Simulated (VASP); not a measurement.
Sr5Ca3Ti8O24, 40 atoms in the cell. The typed cell holds 40 atoms: a = 7.730 Å, b = 7.730 Å, c = 7.730 Å, α = 90.00°, β = 90.00°, γ = 90.00°. 

| Item | Value |
| --- | --- |
| Program | VASP 6.6.1 |
| Task | single point |
| Functional | HSE06 |
| Potentials or basis | VASP PAW PBE potentials, release 64 (Sr_sv, Ca_sv, Ti_sv, O) |
| Cutoff | 520 eV |
| k mesh | 1 × 1 × 1 |
| Occupations | fermi-dirac, width 0.05 eV |
| Spin | no spin polarisation |
| Dipole correction | no |
| Grid for exact exchange (PRECFOCK) | Fast |
| Further INCAR settings | LREAL = Auto; ALGO = Normal; EDIFF = 1e-06; NBANDS = 186 |
| Share of exact exchange | 0.25 |
| Screening parameter | 0.2079 1/Å |

Potentials or basis: VASP PAW PBE potentials, release 64 (Sr_sv, Ca_sv, Ti_sv, O).

The run is started by

```sh
$ cat potpaw_PBE.64/Sr_sv/POTCAR potpaw_PBE.64/Ca_sv/POTCAR potpaw_PBE.64/Ti_sv/POTCAR potpaw_PBE.64/O/POTCAR > POTCAR
$ cp INCAR.step1 INCAR
$ mpirun -np 1 vasp_gam > vasp.out
$ cp INCAR.step2 INCAR
$ mpirun -np 1 vasp_gam > vasp.out
```

Hardware: 1 thread of Intel Xeon 8481C (shared host).

Question: How long does it take, and how much memory?

Answer: Run time: 23 min on 1 thread of Intel Xeon 8481C, with other jobs on the host, peak memory 0.68 GiB. Counts: k points 1.
